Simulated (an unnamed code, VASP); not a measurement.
# Mn in VASP and in the unnamed code

INCAR

```
  PREC = Accurate
  ENCUT = 520
  EDIFF = 1E-6
  ISMEAR = -1
  SIGMA = 0.05
  LREAL = False
  LASPH = True
  NELM = 150
  ALGO = Normal
  ISIF = 2
  LWAVE = False
  LCHARG = False
  ISPIN = 2
  MAGMOM = 0.418 -0.418
  LORBIT = 11
  LMAXMIX = 4
  GGA = PE
  NBANDS = 24
```

File KPOINTS:

```
regular mesh
0
Gamma
  24 24 13
```

File POSCAR:

```
Mn
1.0
    2.4836014582      0.0000000000      0.0000000000
   -1.2418007291      2.1508619557      0.0000000000
    0.0000000000      0.0000000000      4.0219932926
Mn
2
Direct
    0.3333333333      0.6666666667      0.2500000000
    0.6666666667      0.3333333333      0.7500000000
```

Input for the unnamed code:

```yaml
crystal:
  lattice:
    - [2.4836014582, 0.0, 0.0]
    - [-1.2418007291, 2.1508619557, 0.0]
    - [0.0, 0.0, 4.0219932926]
  atoms:
    - { symbol: Mn, position: [0.3333333333, 0.6666666667, 0.25], spin: 0.418 }
    - { symbol: Mn, position: [0.6666666667, 0.3333333333, 0.75], spin: -0.418 }
hamiltonian:
  xc: pbe
  pseudopotentials:
    kind: paw
    paw:
      Mn: "pseudopotentials/Mn.paw"
basis:
  ecutwfc: 420
  fft_grid_basis: typed
kpoints:
  mp_grid: { grid: [24, 24, 13], shift: [0, 0, 0] }
magnetization:
  spin_polarized: true
scf:
  occupations: { method: fermi_dirac, width: 0.05 }
output:
  write_density: true
  write_potential: true
  elf: true
  volumetric_format: npy
```

Alike in both runs: task single point; functional PBE; k mesh 24 × 24 × 13; occupations fermi-dirac, width 0.05 eV; collinear spin.

|  | VASP | unnamed code |
| --- | --- | --- |
| version | VASP 6.6.1 | unnamed code |
| potentials or method | VASP PAW PBE potentials, release 64 (Mn_pv) | plane waves (420 eV) with PAW, scalar-relativistic |
| plane-wave cutoff (eV) | 520 | 420 |
| valence electrons in the cell | 26 | 30 |

VASP gave:

```
net moment per atom (μB)                                      : 0.00
size of the moment on the site where the two differ most (μB) : 0.47
```

Task: Which values does the unnamed code return?

Result: net moment per atom (μB): 0.00; size of the moment on the site where the two differ most (μB): 0.40.

Site moments also hang on the region over which each program counts them. VASP's potentials hold 26 valence electrons a cell and the unnamed code's 30, so a difference there can come from the potentials and not from the codes.

How long it took:

|  | VASP | unnamed code |
| --- | --- | --- |
| wall time | not given | 160 s |
| run on | 1 core | 1 thread |
| processor | AMD EPYC 9R45 (Zen 5) | Intel Xeon Platinum 8259CL (Skylake/Cascade Lake) |
| launch command | `mpirun -np 1 vasp_std > vasp.out` | `dft run input.yaml --threads 1 --pin off --max-ram 3584MiB --backend cpu --events-out ev --progress --plain --runs-dir out` |

Each run was timed once on a host shared with other jobs, which can slow it. A time includes anything else that the run computed. The unnamed code was a development build. These times show the scale of the cost.
